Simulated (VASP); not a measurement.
# CaSe (Fm-3m) in VASP: further runs

CaSe is run at these levels: HSE06; tasks: single point.

Program: VASP 6.6.1. These are calculated values, not measurements. Logs are shortened: lines on timing, memory, paths and dates and some standing lists are left out, and cuts for length are marked.

**1. The cell of the first run**

The structure is cubic, space group Fm-3m (No. 225). The conventional cell has a = 5.876 Å, b = 5.876 Å, c = 5.876 Å, α = 90.00°, β = 90.00°, γ = 90.00°. Ca (site symmetry m-3m) has 6 Se at 2.94 Å within 3.9 Å. Within 3.9 Å of Se (site symmetry m-3m) lie 6 Ca at 2.94 Å.

**2. Single point, HSE06 (strain -1.0%)**

POSCAR reads:

```
CaSe
1.0
    0.0000000000      2.9378597593      2.9378597593
    2.9378597593      0.0000000000      2.9378597593
    2.9378597593      2.9378597593      0.0000000000
Ca Se
1 1
Direct
    0.0000000000      0.0000000000      0.0000000000
    0.5000000000      0.5000000000      0.5000000000
```

INCAR.step1 reads:

```
PREC = Accurate
ENCUT = 520
EDIFF = 1E-5
ISMEAR = 0
SIGMA = 0.01
LREAL = False
LASPH = True
NELM = 80
ALGO = Normal
ISIF = 2
LWAVE = True
LCHARG = False
NBANDS = 15
GGA = PE
KPAR = 2
```

INCAR.step2 reads:

```
PREC = Accurate
ENCUT = 520
EDIFF = 1E-7
ISMEAR = 0
SIGMA = 0.01
LREAL = False
LASPH = True
NELM = 80
ALGO = Normal
ISIF = 2
LWAVE = False
LCHARG = False
GGA = PE
LHFCALC = True
HFSCREEN = 0.2079
PRECFOCK = Normal
NBANDS = 15
ISTART = 1
KPAR = 2
```

KPOINTS reads:

```
regular mesh
0
Gamma
  6 6 6
```

Potentials or basis: VASP PAW PBE potentials, release 64 (Ca_sv, Se).

Run with:

```sh
> cat potpaw_PBE.64/Ca_sv/POTCAR potpaw_PBE.64/Se/POTCAR > POTCAR
> cp INCAR.step1 INCAR
> mpirun -np 2 vasp_std > vasp.out
> cp INCAR.step2 INCAR
> mpirun -np 2 vasp_std > vasp.out
```

OUTCAR:

```text
PREC = Accurate
   ENCUT = 520
   EDIFF = 1E-7
   ISMEAR = 0
   LREAL = False
   LASPH = True
   NELM = 80
   ISIF = 2
   GGA = PE
   LHFCALC = True
   HFSCREEN = 0.2079
   PRECFOCK = Normal
   ISTART = 1

 ion  position               nearest neighbor table
   1  0.000  0.000  0.000-   2 2.94   2 2.94   2 2.94   2 2.94   2 2.94   2 2.94
   2  0.500  0.500  0.500-   1 2.94   1 2.94   1 2.94   1 2.94   1 2.94   1 2.94

  LATTYP: Found a face centered cubic cell.
 ALAT       =     5.8757195186

  Lattice vectors:

 A1 = (   0.0000000000,   2.9378597593,   2.9378597593)
 A2 = (   2.9378597593,   0.0000000000,   2.9378597593)
 A3 = (   2.9378597593,   2.9378597593,   0.0000000000)

Analysis of symmetry for initial positions (statically):
=====================================================================
 Subroutine PRICEL returns:
 Original cell was already a primitive cell.

 Routine SETGRP: Setting up the symmetry group for a
 face centered cubic supercell.

 Subroutine GETGRP returns: Found 48 space group operations
 (whereof 48 operations were pure point group operations)
 out of a pool of 48 trial point group operations.

The static configuration has the point symmetry O_h .

Analysis of symmetry for dynamics (positions and initial velocities):
=====================================================================
 Subroutine PRICEL returns:
 Original cell was already a primitive cell.

 Routine SETGRP: Setting up the symmetry group for a
 face centered cubic supercell.

 Subroutine GETGRP returns: Found 48 space group operations
 (whereof 48 operations were pure point group operations)
 out of a pool of 48 trial point group operations.

The dynamic configuration has the point symmetry O_h .

 Subroutine INISYM returns: Found 48 space group operations
 (whereof 48 operations are pure point group operations),
 and found     1 'primitive' translations

----------------------------------------------------------------------------------------

                                     Primitive cell

  volume of cell :      50.7135

  direct lattice vectors                    reciprocal lattice vectors
     0.000000000  2.937859759  2.937859759    -0.170191922  0.170191922  0.170191922
     2.937859759  0.000000000  2.937859759     0.170191922 -0.170191922  0.170191922
     2.937859759  2.937859759  0.000000000     0.170191922  0.170191922 -0.170191922

  length of vectors
     4.154761116  4.154761116  4.154761116     0.294781057  0.294781057  0.294781057

  position of ions in fractional coordinates (direct lattice)
     0.000000000  0.000000000  0.000000000
     0.500000000  0.500000000  0.500000000

  ion indices of the primitive-cell ions
   primitive index   ion index
                 1           1
                 2           2

----------------------------------------------------------------------------------------

 KPOINTS: regular mesh

Automatic generation of k-mesh.
 Grid dimensions read from file:
 generate k-points for:    6    6    6

 Generating k-lattice:

  Cartesian coordinates                     Fractional coordinates (reciprocal lattice)
    -0.028365320  0.028365320  0.028365320     0.166666667  0.000000000  0.000000000
     0.028365320 -0.028365320  0.028365320     0.000000000  0.166666667  0.000000000
     0.028365320  0.028365320 -0.028365320     0.000000000  0.000000000  0.166666667

  Length of vectors
     0.049130176  0.049130176  0.049130176

  Shift w.r.t. Gamma in fractional coordinates (k-lattice)
     0.000000000  0.000000000  0.000000000

 Subroutine IBZKPT returns following result:
 ===========================================

 Found     16 irreducible k-points:

 Following reciprocal coordinates:
            Coordinates               Weight
  0.000000  0.000000  0.000000      1.000000
  0.166667  0.000000  0.000000      8.000000
  0.333333  0.000000  0.000000      8.000000
  0.500000  0.000000  0.000000      4.000000
  0.166667  0.166667  0.000000      6.000000
  0.333333  0.166667  0.000000     24.000000
[... 8 lines left out ...]
 -0.333333  0.333333  0.166667     24.000000
 -0.333333  0.500000  0.166667     12.000000
   k-points           NKPTS =     16   k-points in BZ     NKDIM =    216   number of bands    NBANDS=     15
   number of dos      NEDOS =    301   number of ions     NIONS =      2
   total plane-waves  NPLWV =  32768
   dimension x,y,z NGX =    32 NGY =   32 NGZ =   32
   dimension x,y,z NGXF=    64 NGYF=   64 NGZF=   64
   ions per type =               1   1
   NGX,Y,Z   is equivalent  to a cutoff of  12.80, 12.80, 12.80 a.u.
   NGXF,Y,Z  is equivalent  to a cutoff of  25.61, 25.61, 25.61 a.u.
 SYSTEM =  unknown system
   PREC   = accura    normal or accurate (medium, high low for compatibility)
   ISTART =      1    job   : 0-new  1-cont  2-samecut
   ICHARG =      0    charge: 1-file 2-atom 10-const
   ISPIN  =      1    spin polarized calculation?
   LNONCOLLINEAR =      F non collinear calculations
   LSORBIT =      F    spin-orbit coupling
   LASPH  =      T    aspherical Exc in radial PAW
   ENCUT  =  520.0 eV  38.22 Ry    6.18 a.u.   7.73  7.73  7.73*2*pi/ulx,y,z
   NELM   =     80;   NELMIN=  2; NELMDL=  0     # of ELM steps
   EDIFF  = 0.1E-06   stopping-criterion for ELM
   LREAL  =      F    real-space projection
   EDIFFG = 0.1E-05   stopping-criterion for IOM
   NSW    =      0    number of steps for IOM
   IBRION =     -1    ionic relax: 0-MD 1-quasi-New 2-CG
   NFREE  =      0    steps in history (QN), initial steepest desc. (CG)
   ISIF   =      2    stress and relaxation
   ISYM   =      3    0-nonsym 1-usesym 2-fastsym
   POTIM  = 0.5000    time-step for ionic-motion
   TEBEG  =    0.0;   TEEND  =   0.0 temperature during run
   PSTRESS=    0.0 pullay stress
   NELECT =      16.0000    total number of electrons
   NUPDOWN=      -1.0000    fix difference up-down
   EMIN   =  10.00;   EMAX   =-10.00  energy-range for DOS
   EFERMI =   0.00;   METHOD = LEGACY
   ISMEAR =     0;   SIGMA  =   0.01  broadening in eV -4-tet -1-fermi 0-gaus
   EFERMI_NEDOS =   21; number of points for ismear=-14 and -15
   IALGO  =     38    algorithm
   IMIX   =      1    mixing-type and parameters
     AMIX     =   0.40;   BMIX     =  1.00
     AMIX_MAG =   1.60;   BMIX_MAG =  1.00
  volume/ion in A,a.u.               =      25.36       171.12
  Fermi-wavevector in a.u.,A,eV,Ry     =   1.114484  2.106069 16.899445  1.242074
  Thomas-Fermi vector in A             =   2.251079
   LORBIT       =      0    0 simple, 1 ext, 2 COOP (PROOUT), +10 PAW based schemes
   GGA     = PE    functional components
   LHFCALC =     T    Hartree Fock is set to
   PRECFOCK=normal    Normal, Fast or Accurate (Low or Medium for compatibility)
   ENCUT4O =  -1.0   cutoff for four orbital integrals eV
   NKREDX  =     1    reduce k-point grid by
   NKREDY  =     1    reduce k-point grid by
   NKREDZ  =     1    reduce k-point grid by
   AEXX    =    0.2500 exact exchange contribution
   HFSCREEN=    0.2079 screening length (either q_TF or 0.3 A-1)
   HFSCREENC=   0.2079 screening length for correlation (either q_TF or 0.3 A-1)
   ENCUTFOCK=  -1.0 apply spherical cutoff to Coloumb kernel
   IVDW    =     0    specifies the selected vdW correction
   LEPSILON=     F    determine dielectric tensor
   LRPA    =     F    only Hartree local field effects (RPA)
 non-spin polarized calculation
 Gauss-broadening in eV      SIGMA  =   0.01
  energy-cutoff  :      520.00
  volume of cell :       50.71
 maximum number of plane-waves:      1380
  NGX = 24; NGY = 24; NGZ = 24

 number of electron      16.0000001 magnetization

 Free energy of the ion-electron system (eV)
  ---------------------------------------------------
  ext. energy  EPLUGINS =         0.00000000
  ---------------------------------------------------
  free energy    TOTEN  =       -10.67761718 eV

  energy without entropy =      -10.67761718  energy(sigma->0) =      -10.67761718

 E-fermi :   2.0765     XC(G=0):  -7.6948

 val. band max:        2.0124187612   @ k =   0.0000   0.0000   0.0000
 cond. band min:       4.9410231717   @ k =   0.5000   0.5000   0.0000
 fundamental gap:      2.9286044105
 Fermi energy:         2.0764836914

 k-point     1 :       0.0000    0.0000    0.0000
  band No.  band energies     occupation
      1     -40.7402      2.00000
      2     -20.2631      2.00000
      3     -20.2631      2.00000
      4     -20.2631      2.00000
      5     -10.9720      2.00000
      6       2.0124      2.00000
      7       2.0124      2.00000
      8       2.0124      2.00000
      9       6.4248      0.00000
     10       6.9333      0.00000
     11       6.9333      0.00000
     12       6.9333      0.00000
     13       7.5990      0.00000
     14       7.5990      0.00000
     15      12.7691      0.00000

 k-point     2 :       0.1667    0.0000    0.0000
  band No.  band energies     occupation
      1     -40.7382      2.00000
      2     -20.2993      2.00000
      3     -20.2648      2.00000
      4     -20.2648      2.00000
      5     -10.7793      2.00000
      6       0.7459      2.00000
      7       1.6041      2.00000
      8       1.6041      2.00000
      9       6.7632      0.00000
     10       7.3492      0.00000
     11       7.3492      0.00000
     12       8.0166      0.00000
     13       8.3561      0.00000
     14       8.3561      0.00000
     15      13.2439      0.00000
[... 221 lines left out ...]
      3     -20.3175      2.00000
      4     -20.2909      2.00000
      5     -10.1532      2.00000
      6      -0.8058      2.00000
      7      -0.0118      2.00000
      8       0.5351      2.00000
      9       7.7001      0.00000
     10       7.8006      0.00000
     11       9.1938      0.00000
     12       9.5450      0.00000
     13       9.6874      0.00000
     14      11.2177      0.00000
     15      12.3481      0.00000

 k-point    16 :      -0.3333    0.5000    0.1667
  band No.  band energies     occupation
      1     -40.7292      2.00000
      2     -20.3485      2.00000
      3     -20.3182      2.00000
      4     -20.3087      2.00000
      5     -10.1904      2.00000
      6      -0.5613      2.00000
      7       0.2514      2.00000
      8       0.3389      2.00000
      9       6.3935      0.00000
     10       8.4985      0.00000
     11       8.8767      0.00000
     12       9.4480      0.00000
     13       9.8372      0.00000
     14      10.4699      0.00000
     15      12.9739      0.00000

------------------------ aborting loop because EDIFF is reached ----------------------------------------

  FORCE on cell =-STRESS in cart. coord.  units (eV):
  Direction    XX          YY          ZZ          XY          YZ          ZX
  --------------------------------------------------------------------------------------
  -------------------------------------------------------------------------------------
  Total        0.6044575      0.6044575      0.6044575      0.0000000      0.0000000     -0.0000000
  in kB       19.0964723     19.0964723     19.0964723      0.0000000      0.0000000     -0.0000000
  external PRESSURE =      19.0964723 kB  Pullay stress =       0.0000000 kB

 VOLUME and BASIS-vectors are now :
 -----------------------------------------------------------------------------
  energy-cutoff  :      520.00
  volume of cell :       50.71
      direct lattice vectors                 reciprocal lattice vectors
     0.000000000  2.937859759  2.937859759    -0.170191922  0.170191922  0.170191922
     2.937859759  0.000000000  2.937859759     0.170191922 -0.170191922  0.170191922
     2.937859759  2.937859759  0.000000000     0.170191922  0.170191922 -0.170191922

 POSITION                                       TOTAL-FORCE (eV/Angst)
 -----------------------------------------------------------------------------------
      0.00000      0.00000      0.00000         0.000000      0.000000     -0.000000
      2.93786      2.93786      2.93786        -0.000000     -0.000000      0.000000
 -----------------------------------------------------------------------------------
    total drift:                                0.000000      0.000000      0.000000

  FREE ENERGIE OF THE ION-ELECTRON SYSTEM (eV)
  ---------------------------------------------------
  free  energy   TOTEN  =       -10.6776171798 eV

  energy  without entropy=      -10.6776171798  energy(sigma->0) =      -10.67761718
```

It took 15 min on 2 MPI ranks of AMD EPYC 9R45 (Zen 5), shared host; peak memory 0.27 GiB.

What came out:

```
Free energy            : -10.6776 eV
Pressure               : 1.9 GPa
Band gap on the k mesh : 2.93 eV (least direct gap 3.99 eV)
```

Caveat: the cell differs from its parent crystal (strain -1.0%); the PAW data sets were made with another functional, which shifts forces and pressure a little. A k mesh can miss the band edges.

**3. Single point, HSE06**

This run uses another cell than the first one, of 26.13 Å³/atom.

POSCAR reads:

```
CaSe
1.0
    0.0000000000      2.9675351104      2.9675351104
    2.9675351104      0.0000000000      2.9675351104
    2.9675351104      2.9675351104      0.0000000000
Ca Se
1 1
Direct
    0.0000000000      0.0000000000      0.0000000000
    0.5000000000      0.5000000000      0.5000000000
```

INCAR.step1 reads:

```
  PREC = Accurate
  ENCUT = 520
  EDIFF = 1E-5
  ISMEAR = 0
  SIGMA = 0.01
  LREAL = False
  LASPH = True
  NELM = 60
  ALGO = Normal
  ISIF = 2
  LWAVE = True
  NBANDS = 15
  GGA = PE
  KPAR = 2
```

INCAR.step2 reads:

```
  PREC = Accurate
  ENCUT = 520
  EDIFF = 1E-6
  ISMEAR = 0
  SIGMA = 0.01
  LREAL = False
  LASPH = True
  NELM = 60
  ALGO = Normal
  ISIF = 2
  LWAVE = False
  LCHARG = True
  GGA = PE
  LHFCALC = True
  HFSCREEN = 0.2079
  PRECFOCK = Normal
  LVHAR = True
  NBANDS = 15
  ISTART = 1
  KPAR = 2
```

KPOINTS reads:

```
Automatic mesh
0
Gamma
  6 6 6
```

Potentials or basis: VASP PAW PBE potentials, release 64 (Ca_sv, Se).

Run with:

```sh
> cat potpaw_PBE.64/Ca_sv/POTCAR potpaw_PBE.64/Se/POTCAR > POTCAR
> cp INCAR.step1 INCAR
> mpirun -np 2 vasp_std > vasp.out
> cp INCAR.step2 INCAR
> mpirun -np 2 vasp_std > vasp.out
```

Wall time 13 min (2 MPI ranks of AMD EPYC 9R45 (Zen 5), shared host); peak memory 0.27 GiB.

Results (log left out):

```
Free energy            : -10.6882 eV
Pressure               : 0.2 GPa
Band gap on the k mesh : 3.01 eV (least direct gap 4.04 eV)
```

Levels at points of the mesh, in eV from the valence-band top:
| k point | band 6 | band 7 | band 8 | band 9 | band 10 | band 11 |
| --- | --- | --- | --- | --- | --- | --- |
| (0.00, 0.00, 0.00) | 0.00 | 0.00 | 0.00 | 4.24 | 4.94 | 4.94 |
| (0.50, 0.00, 0.00) | -3.54 | -1.23 | -1.23 | 5.37 | 6.96 | 7.08 |
| (0.50, 0.50, 0.00) | -2.77 | -1.03 | -1.03 | 3.01 | 5.98 | 6.48 |

Caveat: the PAW data sets were made with another functional, which shifts forces and pressure a little.
